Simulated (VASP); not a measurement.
# Ag (Im-3m) in VASP: single point with PBEsol

Aim: the single point of Ag with PBEsol.

Program: VASP 6.6.1. These are calculated values, not measurements. Logs are shortened: lines on timing, memory, paths and dates and some standing lists are left out, and cuts for length are marked.

## 1. The cell of the first run

It takes space group Im-3m (No. 229, cubic). Conventional cell: a = 3.246 Å, b = 3.246 Å, c = 3.246 Å, α = 90.00°, β = 90.00°, γ = 90.00°. Ag (site symmetry m-3m) has 14 Ag at 2.81 to 3.25 Å within 3.7 Å.

This isn't the form of Ag at room conditions, which is fcc.

## 2. Single point, PBEsol

Contents of INCAR:

```
SYSTEM = Ag
ALGO = Normal
EDIFF = 1E-6
ENCUT = 500
GGA = PS
GGA_COMPAT = .FALSE.
ISIF = 2
ISMEAR = 0
LASPH = .TRUE.
LCHARG = .FALSE.
LREAL = .FALSE.
LWAVE = .FALSE.
NBANDS = 12
NELM = 120
PREC = Accurate
SIGMA = 0.1
```

Contents of KPOINTS:

```
k-points
0
G
  8 8 8
  0 0 0
```

Contents of POSCAR:

```
Ag
1.0
   -1.6229757833      1.6229757833      1.6229757833
    1.6229757833     -1.6229757833      1.6229757833
    1.6229757833      1.6229757833     -1.6229757833
Ag
1
Direct
    0.0000000000      0.0000000000      0.0000000000
```

Potentials or basis: VASP PAW PBE potentials, release 64 (Ag).

Run with:

```sh
> cat potpaw_PBE.64/Ag/POTCAR > POTCAR
> mpirun -np 1 vasp_std > vasp.out
```

OUTCAR:

```text
SYSTEM = Ag
   EDIFF = 1E-6
   ENCUT = 500
   GGA = PS
   ISIF = 2
   ISMEAR = 0
   LASPH = .TRUE.
   LREAL = .FALSE.
   NELM = 120
   PREC = Accurate

 ion  position               nearest neighbor table
   1  0.000  0.000  0.000-

  LATTYP: Found a body centered cubic cell.
 ALAT       =     3.2459515666

  Lattice vectors:

 A1 = (  -1.6229757833,   1.6229757833,   1.6229757833)
 A2 = (   1.6229757833,  -1.6229757833,   1.6229757833)
 A3 = (   1.6229757833,   1.6229757833,  -1.6229757833)

Analysis of symmetry for initial positions (statically):
=====================================================================
 Subroutine PRICEL returns:
 Original cell was already a primitive cell.

 Routine SETGRP: Setting up the symmetry group for a
 body centered cubic supercell.

 Subroutine GETGRP returns: Found 48 space group operations
 (whereof 48 operations were pure point group operations)
 out of a pool of 48 trial point group operations.

The static configuration has the point symmetry O_h .

Analysis of symmetry for dynamics (positions and initial velocities):
=====================================================================
 Subroutine PRICEL returns:
 Original cell was already a primitive cell.

 Routine SETGRP: Setting up the symmetry group for a
 body centered cubic supercell.

 Subroutine GETGRP returns: Found 48 space group operations
 (whereof 48 operations were pure point group operations)
 out of a pool of 48 trial point group operations.

The dynamic configuration has the point symmetry O_h .

 Subroutine INISYM returns: Found 48 space group operations
 (whereof 48 operations are pure point group operations),
 and found     1 'primitive' translations

----------------------------------------------------------------------------------------

                                     Primitive cell

  volume of cell :      17.1000

  direct lattice vectors                    reciprocal lattice vectors
    -1.622975783  1.622975783  1.622975783     0.000000000  0.308076069  0.308076069
     1.622975783 -1.622975783  1.622975783     0.308076069  0.000000000  0.308076069
     1.622975783  1.622975783 -1.622975783     0.308076069  0.308076069  0.000000000

  length of vectors
     2.811076516  2.811076516  2.811076516     0.435685356  0.435685356  0.435685356

  position of ions in fractional coordinates (direct lattice)
     0.000000000  0.000000000  0.000000000

  ion indices of the primitive-cell ions
   primitive index   ion index
                 1           1

----------------------------------------------------------------------------------------

 KPOINTS: k-points

Automatic generation of k-mesh.
 Grid dimensions read from file:
 generate k-points for:    8    8    8

 Generating k-lattice:

  Cartesian coordinates                     Fractional coordinates (reciprocal lattice)
     0.000000000  0.038509509  0.038509509     0.125000000  0.000000000  0.000000000
     0.038509509  0.000000000  0.038509509     0.000000000  0.125000000  0.000000000
     0.038509509  0.038509509  0.000000000     0.000000000  0.000000000  0.125000000

  Length of vectors
     0.054460669  0.054460669  0.054460669

  Shift w.r.t. Gamma in fractional coordinates (k-lattice)
     0.000000000  0.000000000  0.000000000

 Subroutine IBZKPT returns following result:
 ===========================================

 Found     29 irreducible k-points:

 Following reciprocal coordinates:
            Coordinates               Weight
  0.000000  0.000000  0.000000      1.000000
  0.125000  0.000000  0.000000     12.000000
  0.250000  0.000000  0.000000     12.000000
  0.375000  0.000000  0.000000     12.000000
  0.500000  0.000000  0.000000      6.000000
  0.125000  0.125000  0.000000     24.000000
[... 16 lines left out ...]
 -0.250000  0.250000  0.250000      6.000000
 -0.375000  0.375000  0.250000     24.000000
 [... further k-points ...]
   k-points           NKPTS =     29   k-points in BZ     NKDIM =     29   number of bands    NBANDS=     12
   number of dos      NEDOS =    301   number of ions     NIONS =      1
   total plane-waves  NPLWV =  13824
   dimension x,y,z NGX =    24 NGY =   24 NGZ =   24
   dimension x,y,z NGXF=    48 NGYF=   48 NGZF=   48
   ions per type =               1
   NGX,Y,Z   is equivalent  to a cutoff of  14.19, 14.19, 14.19 a.u.
   NGXF,Y,Z  is equivalent  to a cutoff of  28.39, 28.39, 28.39 a.u.
 SYSTEM =  Ag
   PREC   = accura    normal or accurate (medium, high low for compatibility)
   ISTART =      0    job   : 0-new  1-cont  2-samecut
   ICHARG =      2    charge: 1-file 2-atom 10-const
   ISPIN  =      1    spin polarized calculation?
   LNONCOLLINEAR =      F non collinear calculations
   LSORBIT =      F    spin-orbit coupling
   LASPH  =      T    aspherical Exc in radial PAW
   ENCUT  =  500.0 eV  36.75 Ry    6.06 a.u.   5.13  5.13  5.13*2*pi/ulx,y,z
   NELM   =    120;   NELMIN=  2; NELMDL= -5     # of ELM steps
   EDIFF  = 0.1E-05   stopping-criterion for ELM
   LREAL  =      F    real-space projection
   EDIFFG = 0.1E-04   stopping-criterion for IOM
   NSW    =      0    number of steps for IOM
   IBRION =     -1    ionic relax: 0-MD 1-quasi-New 2-CG
   NFREE  =      0    steps in history (QN), initial steepest desc. (CG)
   ISIF   =      2    stress and relaxation
   ISYM   =      2    0-nonsym 1-usesym 2-fastsym
   POTIM  = 0.5000    time-step for ionic-motion
   TEBEG  =    0.0;   TEEND  =   0.0 temperature during run
   PSTRESS=    0.0 pullay stress
   NELECT =      11.0000    total number of electrons
   NUPDOWN=      -1.0000    fix difference up-down
   EMIN   =  10.00;   EMAX   =-10.00  energy-range for DOS
   EFERMI =   0.00;   METHOD = LEGACY
   ISMEAR =     0;   SIGMA  =   0.10  broadening in eV -4-tet -1-fermi 0-gaus
   EFERMI_NEDOS =   21; number of points for ismear=-14 and -15
   IALGO  =     38    algorithm
   IMIX   =      4    mixing-type and parameters
     AMIX     =   0.40;   BMIX     =  1.00
     AMIX_MAG =   1.60;   BMIX_MAG =  1.00
  volume/ion in A,a.u.               =      17.10       115.40
  Fermi-wavevector in a.u.,A,eV,Ry     =   1.413211  2.670582 27.173086  1.997165
  Thomas-Fermi vector in A             =   2.534880
   LORBIT       =      0    0 simple, 1 ext, 2 COOP (PROOUT), +10 PAW based schemes
   GGA     = PS    functional components
   LHFCALC =     F    Hartree Fock is set to
   AEXX    =    0.0000 exact exchange contribution
   IVDW    =     0    specifies the selected vdW correction
   LEPSILON=     F    determine dielectric tensor
   LRPA    =     F    only Hartree local field effects (RPA)
 non-spin polarized calculation
 Gauss-broadening in eV      SIGMA  =   0.10
  energy-cutoff  :      500.00
  volume of cell :       17.10
 maximum number of plane-waves:       466
 NGX is ok and might be reduce to    24

 number of electron      11.0000000 magnetization

 Free energy of the ion-electron system (eV)
  ---------------------------------------------------
  ext. energy  EPLUGINS =         0.00000000
  ---------------------------------------------------
  free energy    TOTEN  =        -3.22332377 eV

  energy without entropy =       -3.21756484  energy(sigma->0) =       -3.22044431

 E-fermi :   8.3228     XC(G=0): -12.3971

 val. band max:        8.3218202027   @ k =   0.3750   0.1250   0.0000
 cond. band min:       8.4551156240   @ k =   0.2500   0.2500   0.0000
 fundamental gap:      0.1332954213
 Fermi energy:         8.3228002081

 k-point     1 :       0.0000    0.0000    0.0000
  band No.  band energies     occupation
      1       0.3889      2.00000
      2       3.3071      2.00000
      3       3.3071      2.00000
      4       3.3071      2.00000
      5       4.6481      2.00000
      6       4.6481      2.00000
      7      26.1278      0.00000
      8      26.1278      0.00000
      9      26.1278      0.00000
     10      32.3985      0.00000
     11      32.4060      0.00000
     12      32.4294      0.00000

 k-point     2 :       0.1250    0.0000    0.0000
  band No.  band energies     occupation
      1       0.8874      2.00000
      2       3.1842      2.00000
      3       3.3299      2.00000
      4       3.5980      2.00000
      5       4.5302      2.00000
      6       4.6580      2.00000
      7      24.6663      0.00000
      8      25.7770      0.00000
      9      26.4766      0.00000
     10      29.5473      0.00000
     11      29.8217      0.00000
     12      29.9167      0.00000

 k-point     3 :       0.2500    0.0000    0.0000
  band No.  band energies     occupation
      1       1.8680      2.00000
      2       2.8990      2.00000
      3       3.7593      2.00000
      4       4.3636      2.00000
      5       4.4393      2.00000
      6       4.6931      2.00000
      7      20.1837      0.00000
      8      23.8813      0.00000
      9      26.3941      0.00000
     10      27.2513      0.00000
     11      28.7859      0.00000
     12      30.8388      0.00000
[... 286 lines left out ...]
 k-point    23 :      -0.2500    0.2500    0.2500
  band No.  band energies     occupation
      1       2.8354      2.00000
      2       3.2002      2.00000
      3       3.7967      2.00000
      4       3.7967      2.00000
      5       4.3135      2.00000
      6       6.2933      2.00000
      7      21.2792      0.00000
      8      21.2792      0.00000
      9      22.1009      0.00000
     10      22.5463      0.00000
     11      33.3188      0.00000
     12      33.3188      0.00000

 k-point    24 :      -0.3750    0.3750    0.2500
  band No.  band energies     occupation
      1       2.5946      2.00000
      2       2.8864      2.00000
      3       3.8016      2.00000
      4       4.2076      2.00000
      5       5.0884      2.00000
      6       8.5738      0.00039
      7      16.6913      0.00000
      8      19.1564      0.00000
      9      21.6825      0.00000
     10      24.0983      0.00000
     11      31.3295      0.00000
     12      33.3278      0.00000

 [... further k-points ...]

------------------------ aborting loop because EDIFF is reached ----------------------------------------

  FORCE on cell =-STRESS in cart. coord.  units (eV):
  Direction    XX          YY          ZZ          XY          YZ          ZX
  --------------------------------------------------------------------------------------
  -------------------------------------------------------------------------------------
  Total       -0.2430303     -0.2430303     -0.2430303      0.0000000      0.0000000     -0.0000000
  in kB      -22.7706258    -22.7706258    -22.7706258      0.0000000      0.0000000     -0.0000000
  external PRESSURE =     -22.7706258 kB  Pullay stress =       0.0000000 kB

 VOLUME and BASIS-vectors are now :
 -----------------------------------------------------------------------------
  energy-cutoff  :      500.00
  volume of cell :       17.10
      direct lattice vectors                 reciprocal lattice vectors
    -1.622975783  1.622975783  1.622975783     0.000000000  0.308076069  0.308076069
     1.622975783 -1.622975783  1.622975783     0.308076069  0.000000000  0.308076069
     1.622975783  1.622975783 -1.622975783     0.308076069  0.308076069  0.000000000

 POSITION                                       TOTAL-FORCE (eV/Angst)
 -----------------------------------------------------------------------------------
      0.00000      0.00000      0.00000        -0.000000      0.000000     -0.000000
 -----------------------------------------------------------------------------------
    total drift:                               -0.000000      0.000000      0.000000

  FREE ENERGIE OF THE ION-ELECTRON SYSTEM (eV)
  ---------------------------------------------------
  free  energy   TOTEN  =        -3.2233237688 eV

  energy  without entropy=       -3.2175648413  energy(sigma->0) =       -3.22044431
```

It took 8.8 s on 1 thread of Intel Xeon 8481C, shared host; peak memory 0.14 GiB.

Results:

| Quantity | Value |
| --- | --- |
| Free energy | -3.2233 eV |
| Pressure | -2.3 GPa |
| Band gap on the k mesh | zero (an odd number of electrons rules out a gap without spin polarisation) |

Caveat: the PAW data sets were made with another functional, which shifts forces and pressure a little.

The gap in the log of VASP goes by the Fermi energy; the results here count the filled bands.